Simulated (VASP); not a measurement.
# Fe (P6_3/mmc) in VASP: further runs

Fe is run at these levels: PBE; tasks: single point.

Program: VASP 6.6.1. These are calculated values, not measurements. Logs are shortened: lines on timing, memory, paths and dates and some standing lists are left out, and cuts for length are marked.

### 1 The cell of the first run

The structure is hexagonal, space group P6_3/mmc (No. 194). Conventional cell: a = 2.384 Å, b = 2.384 Å, c = 3.764 Å, α = 90.00°, β = 90.00°, γ = 120.00°. Within 3.1 Å of Fe (site symmetry -6m2) lie 12 Fe at 2.33 to 2.38 Å.

### 2 Single point, PBE (volume scaled by 0.94)

The input, INCAR:

```
SYSTEM = Fe
PREC     = Accurate       ! precision mode
ENCUT    = 520            ! plane-wave cutoff, eV
EDIFF    = 1E-7           ! SCF threshold, eV
ISMEAR   = -1             ! smearing method
SIGMA    = 0.08           ! smearing width, eV
LREAL    = .FALSE.        ! projectors in reciprocal space
LASPH    = .TRUE.         ! aspherical terms in the spheres
NELM     = 100            ! most SCF steps
ALGO     = Normal         ! electronic algorithm
ISIF     = 2              ! what is computed and relaxed
LWAVE    = .FALSE.        ! write WAVECAR
LCHARG   = .FALSE.        ! write CHGCAR
GGA      = PE             ! functional
NBANDS   = 15             ! bands
```

The input, KPOINTS:

```
Automatic mesh
0
G
  17 17 10
  0 0 0
```

The input, POSCAR:

```
Fe
1.0
    2.3844669570      0.0000000000      0.0000000000
   -1.1922334785      2.0650089592      0.0000000000
    0.0000000000      0.0000000000      3.7635056374
Fe
2
Direct
    0.3333333333      0.6666666667      0.2500000000
    0.6666666667      0.3333333333      0.7500000000
```

Potentials or basis: VASP PAW PBE potentials, release 64 (Fe).

Command:

```
> cat potpaw_PBE.64/Fe/POTCAR > POTCAR
> mpirun -np 1 vasp_std > vasp.out
```

OUTCAR:

```text
SYSTEM = Fe
   PREC = Accurate
   ENCUT = 520
   EDIFF = 1E-7
   ISMEAR = -1
   LREAL = .FALSE.
   LASPH = .TRUE.
   NELM = 100
   ISIF = 2
   GGA = PE

 ion  position               nearest neighbor table
   1  0.333  0.667  0.250-   2 2.33   2 2.33   2 2.33   2 2.33   2 2.33   2 2.33
   2  0.667  0.333  0.750-   1 2.33   1 2.33   1 2.33   1 2.33   1 2.33   1 2.33

  LATTYP: Found a hexagonal cell.
 ALAT       =     2.3844669570
 C/A-ratio  =     1.5783425417

  Lattice vectors:

 A1 = (   2.3844669570,   0.0000000000,   0.0000000000)
 A2 = (  -1.1922334785,   2.0650089592,   0.0000000000)
 A3 = (   0.0000000000,   0.0000000000,   3.7635056374)

Analysis of symmetry for initial positions (statically):
=====================================================================
 Subroutine PRICEL returns:
 Original cell was already a primitive cell.

 Routine SETGRP: Setting up the symmetry group for a
 hexagonal supercell.

 Subroutine GETGRP returns: Found 24 space group operations
 (whereof 12 operations were pure point group operations)
 out of a pool of 24 trial point group operations.

The static configuration has the point symmetry D_3d.
 The point group associated with its full space group is D_6h.

Analysis of symmetry for dynamics (positions and initial velocities):
=====================================================================
 Subroutine PRICEL returns:
 Original cell was already a primitive cell.

 Routine SETGRP: Setting up the symmetry group for a
 hexagonal supercell.

 Subroutine GETGRP returns: Found 24 space group operations
 (whereof 12 operations were pure point group operations)
 out of a pool of 24 trial point group operations.

The dynamic configuration has the point symmetry D_3d.
 The point group associated with its full space group is D_6h.

 Subroutine INISYM returns: Found 24 space group operations
 (whereof 12 operations are pure point group operations),
 and found     1 'primitive' translations

----------------------------------------------------------------------------------------

                                     Primitive cell

  volume of cell :      18.5313

  direct lattice vectors                    reciprocal lattice vectors
     2.384466957  0.000000000  0.000000000     0.419380943  0.242129700  0.000000000
    -1.192233478  2.065008959  0.000000000     0.000000000  0.484259400  0.000000000
     0.000000000  0.000000000  3.763505637     0.000000000  0.000000000  0.265709712

  length of vectors
     2.384466957  2.384466957  3.763505637     0.484259400  0.484259400  0.265709712

  position of ions in fractional coordinates (direct lattice)
     0.333333333  0.666666667  0.250000000
     0.666666667  0.333333333  0.750000000

  ion indices of the primitive-cell ions
   primitive index   ion index
                 1           1
                 2           2

----------------------------------------------------------------------------------------

 KPOINTS: Automatic mesh

Automatic generation of k-mesh.
 Grid dimensions read from file:
 generate k-points for:   17   17   10

 Generating k-lattice:

  Cartesian coordinates                     Fractional coordinates (reciprocal lattice)
     0.024669467  0.014242924  0.000000000     0.058823529 -0.000000000  0.000000000
     0.000000000  0.028485847  0.000000000     0.000000000  0.058823529  0.000000000
     0.000000000  0.000000000  0.026570971     0.000000000  0.000000000  0.100000000

  Length of vectors
     0.028485847  0.028485847  0.026570971

  Shift w.r.t. Gamma in fractional coordinates (k-lattice)
     0.000000000  0.000000000  0.000000000

 Subroutine IBZKPT returns following result:
 ===========================================

 Found    198 irreducible k-points:

 Following reciprocal coordinates:
            Coordinates               Weight
  0.000000  0.000000  0.000000      1.000000
  0.058824  0.000000  0.000000      6.000000
  0.117647  0.000000  0.000000      6.000000
  0.176471  0.000000  0.000000      6.000000
  0.235294  0.000000  0.000000      6.000000
  0.294118  0.000000  0.000000      6.000000
[... 16 lines left out ...]
  0.411765  0.117647  0.000000     12.000000
  0.176471  0.176471  0.000000      6.000000
 [... further k-points ...]
   k-points           NKPTS =    198   k-points in BZ     NKDIM =    198   number of bands    NBANDS=     15
   number of dos      NEDOS =    301   number of ions     NIONS =      2
   total plane-waves  NPLWV =   9072
   dimension x,y,z NGX =    18 NGY =   18 NGZ =   28
   dimension x,y,z NGXF=    36 NGYF=   36 NGZF=   56
   ions per type =               2
   NGX,Y,Z   is equivalent  to a cutoff of  12.55, 12.55, 12.37 a.u.
   NGXF,Y,Z  is equivalent  to a cutoff of  25.10, 25.10, 24.74 a.u.
 SYSTEM =  Fe
   PREC   = accura    normal or accurate (medium, high low for compatibility)
   ISTART =      0    job   : 0-new  1-cont  2-samecut
   ICHARG =      2    charge: 1-file 2-atom 10-const
   ISPIN  =      1    spin polarized calculation?
   LNONCOLLINEAR =      F non collinear calculations
   LSORBIT =      F    spin-orbit coupling
   LASPH  =      T    aspherical Exc in radial PAW
   ENCUT  =  520.0 eV  38.22 Ry    6.18 a.u.   4.43  4.43  7.00*2*pi/ulx,y,z
   NELM   =    100;   NELMIN=  2; NELMDL= -5     # of ELM steps
   EDIFF  = 0.1E-06   stopping-criterion for ELM
   LREAL  =      F    real-space projection
   EDIFFG = 0.1E-05   stopping-criterion for IOM
   NSW    =      0    number of steps for IOM
   IBRION =     -1    ionic relax: 0-MD 1-quasi-New 2-CG
   NFREE  =      0    steps in history (QN), initial steepest desc. (CG)
   ISIF   =      2    stress and relaxation
   ISYM   =      2    0-nonsym 1-usesym 2-fastsym
   POTIM  = 0.5000    time-step for ionic-motion
   TEBEG  =    0.0;   TEEND  =   0.0 temperature during run
   PSTRESS=    0.0 pullay stress
   NELECT =      16.0000    total number of electrons
   NUPDOWN=      -1.0000    fix difference up-down
   EMIN   =  10.00;   EMAX   =-10.00  energy-range for DOS
   EFERMI =   0.00;   METHOD = LEGACY
   ISMEAR =    -1;   SIGMA  =   0.08  broadening in eV -4-tet -1-fermi 0-gaus
   EFERMI_NEDOS =   21; number of points for ismear=-14 and -15
   IALGO  =     38    algorithm
   IMIX   =      4    mixing-type and parameters
     AMIX     =   0.40;   BMIX     =  1.00
     AMIX_MAG =   1.60;   BMIX_MAG =  1.00
  volume/ion in A,a.u.               =       9.27        62.53
  Fermi-wavevector in a.u.,A,eV,Ry     =   1.558881  2.945857 33.063641  2.430109
  Thomas-Fermi vector in A             =   2.662321
   LORBIT       =      0    0 simple, 1 ext, 2 COOP (PROOUT), +10 PAW based schemes
   GGA     = PE    functional components
   LHFCALC =     F    Hartree Fock is set to
   AEXX    =    0.0000 exact exchange contribution
   IVDW    =     0    specifies the selected vdW correction
   LEPSILON=     F    determine dielectric tensor
   LRPA    =     F    only Hartree local field effects (RPA)
 non-spin polarized calculation
  energy-cutoff  :      520.00
  volume of cell :       18.53
 maximum number of plane-waves:       523
 NGX is ok and might be reduce to    18
   NGX =  9   NGY =  9   NGZ = 13

 number of electron      16.0000000 magnetization

 Free energy of the ion-electron system (eV)
  ---------------------------------------------------
  ext. energy  EPLUGINS =         0.00000000
  ---------------------------------------------------
  free energy    TOTEN  =       -16.15667118 eV

  energy without entropy =      -16.10763070  energy(sigma->0) =      -16.13215094

 E-fermi :   8.0496     XC(G=0): -14.3571

 val. band max:        8.0436098006   @ k =   0.2941   0.0000   0.2000
 cond. band min:       8.0524567684   @ k =   0.2941   0.0000   0.0000
 fundamental gap:      0.0088469678
 Fermi energy:         8.0496081033

 k-point     1 :       0.0000    0.0000    0.0000
  band No.  band energies     occupation
      1      -1.4280      2.00000
      2       2.5090      2.00000
      3       6.1399      2.00000
      4       6.1399      2.00000
      5       6.3079      2.00000
      6       6.6840      2.00000
      7       6.6840      2.00000
      8       7.0678      1.99999
      9       7.0678      1.99999
     10       8.6597      0.00097
     11       8.8601      0.00008
     12       8.8601      0.00008
     13      17.8618      0.00000
     14      30.6844      0.00000
     15      34.6938      0.00000

 k-point     2 :       0.0588    0.0000    0.0000
  band No.  band energies     occupation
      1      -1.2886      2.00000
      2       2.6015      2.00000
      3       5.9322      2.00000
      4       6.2229      2.00000
      5       6.4817      2.00000
      6       6.6422      2.00000
      7       6.7566      2.00000
      8       6.9645      2.00000
      9       7.0093      2.00000
     10       7.7232      1.96677
     11       8.8891      0.00006
     12       9.9723      0.00000
     13      17.8646      0.00000
     14      30.2741      0.00000
     15      33.3907      0.00000

 k-point     3 :       0.1176    0.0000    0.0000
  band No.  band energies     occupation
      1      -0.8801      2.00000
      2       2.8561      2.00000
      3       5.6140      2.00000
      4       6.4091      2.00000
      5       6.4651      2.00000
      6       6.5007      2.00000
      7       6.7571      2.00000
      8       6.8527      2.00000
      9       6.9677      2.00000
     10       7.1863      1.99996
     11       8.9618      0.00002
     12      11.2862      0.00000
     13      17.8772      0.00000
     14      28.6960      0.00000
     15      32.0825      0.00000
[... 343 lines left out ...]
 k-point    23 :       0.4118    0.1176    0.0000
  band No.  band energies     occupation
      1       3.1364      2.00000
      2       3.3579      2.00000
      3       3.3613      2.00000
      4       5.3696      2.00000
      5       5.7131      2.00000
      6       6.2492      2.00000
      7       6.8716      2.00000
      8       8.9222      0.00004
      9       9.0571      0.00001
     10       9.1987      0.00000
     11      11.3496      0.00000
     12      14.1353      0.00000
     13      20.5682      0.00000
     14      21.2628      0.00000
     15      22.1899      0.00000

 k-point    24 :       0.1765    0.1765    0.0000
  band No.  band energies     occupation
      1       1.7685      2.00000
      2       3.9042      2.00000
      3       4.2563      2.00000
      4       4.4400      2.00000
      5       5.8709      2.00000
      6       6.3323      2.00000
      7       6.7798      2.00000
      8       7.5118      1.99760
      9       8.1682      0.37024
     10       8.7812      0.00021
     11       9.1104      0.00000
     12      16.0728      0.00000
     13      18.1979      0.00000
     14      22.4500      0.00000
     15      23.4032      0.00000

 [... further k-points ...]

------------------------ aborting loop because EDIFF is reached ----------------------------------------

  FORCE on cell =-STRESS in cart. coord.  units (eV):
  Direction    XX          YY          ZZ          XY          YZ          ZX
  --------------------------------------------------------------------------------------
  -------------------------------------------------------------------------------------
  Total        3.8321364      3.8321364      4.0849866      0.0000000      0.0000000      0.0000000
  in kB      331.3185226    331.3185226    353.1794321      0.0000000      0.0000000      0.0000000
  external PRESSURE =     338.6054924 kB  Pullay stress =       0.0000000 kB

 VOLUME and BASIS-vectors are now :
 -----------------------------------------------------------------------------
  energy-cutoff  :      520.00
  volume of cell :       18.53
      direct lattice vectors                 reciprocal lattice vectors
     2.384466957  0.000000000  0.000000000     0.419380943  0.242129700  0.000000000
    -1.192233478  2.065008959  0.000000000     0.000000000  0.484259400  0.000000000
     0.000000000  0.000000000  3.763505637     0.000000000  0.000000000  0.265709712

 POSITION                                       TOTAL-FORCE (eV/Angst)
 -----------------------------------------------------------------------------------
     -0.00000      1.37667      0.94088         0.000000     -0.000000      0.000000
      1.19223      0.68834      2.82263        -0.000000      0.000000      0.000000
 -----------------------------------------------------------------------------------
    total drift:                                0.000000     -0.000000     -0.000000

  FREE ENERGIE OF THE ION-ELECTRON SYSTEM (eV)
  ---------------------------------------------------
  free  energy   TOTEN  =       -16.1566711791 eV

  energy  without entropy=      -16.1076307033  energy(sigma->0) =      -16.13215094
```

Wall time 30 s (1 thread of Intel Xeon Platinum 8488C (Sapphire Rapids), shared host); peak memory 0.16 GiB.

Results:

| Item | Value |
| --- | --- |
| Free energy | -16.1567 eV |
| Pressure | 33.9 GPa |
| Band gap on the k mesh | zero (band 8 reaches 9.01 eV, above the bottom of band 9 at 6.91 eV) |

Caveat: the run has no spin polarisation. Spin polarisation is off, so any magnetic state and its effect on volume and gap are missing.

### 3 Single point, PBE (volume scaled by 0.96)

The input, INCAR:

```
ALGO = Normal
EDIFF = 1E-6
ENCUT = 520
GGA = PE
ISIF = 2
ISMEAR = -1
LASPH = T
LCHARG = T
LELF = T
LREAL = F
LVHAR = T
LWAVE = F
NBANDS = 15
NELM = 60
PREC = Accurate
SIGMA = 0.08
```

The input, KPOINTS:

```
k-points
0
Gamma
  17 17 10
```

The input, POSCAR:

```
Fe
1.0
    2.4012595311      0.0000000000      0.0000000000
   -1.2006297656      2.0795517550      0.0000000000
    0.0000000000      0.0000000000      3.7900100715
Fe
2
Direct
    0.3333333333      0.6666666667      0.2500000000
    0.6666666667      0.3333333333      0.7500000000
```

Potentials or basis: VASP PAW PBE potentials, release 64 (Fe).

Command:

```
> cat potpaw_PBE.64/Fe/POTCAR > POTCAR
> mpirun -np 1 vasp_std > vasp.out
```

It took 28 s on 1 thread of Intel Xeon Platinum 8488C (Sapphire Rapids), shared host; peak memory 0.16 GiB.

The run converged. Its results:

| Item | Value |
| --- | --- |
| Free energy | -16.2289 eV |
| Pressure | 25.1 GPa |
| Band gap on the k mesh | zero (band 8 reaches 8.71 eV, above the bottom of band 9 at 6.69 eV) |

Stress tensor (GPa, compression positive):
```
24.48  0.00  0.00
 0.00 24.48  0.00
 0.00  0.00 26.28
```

Levels at points of the mesh, in eV from the Fermi level:
| k point | band 4 | band 5 | band 6 | band 7 | band 8 | band 9 | band 10 | band 11 | band 12 | band 13 |
| --- | --- | --- | --- | --- | --- | --- | --- | --- | --- | --- |
| (0.00, 0.00, 0.00) | -1.85 | -1.69 | -1.32 | -1.32 | -0.95 | -0.95 | 0.60 | 0.79 | 0.79 | 9.58 |
| (0.00, 0.00, 0.50) | -2.28 | -1.98 | -1.98 | -1.98 | -1.98 | 0.36 | 0.36 | 0.36 | 0.36 | 18.11 |

Caveat: the run has no spin polarisation.

[end of part 1 of 2]
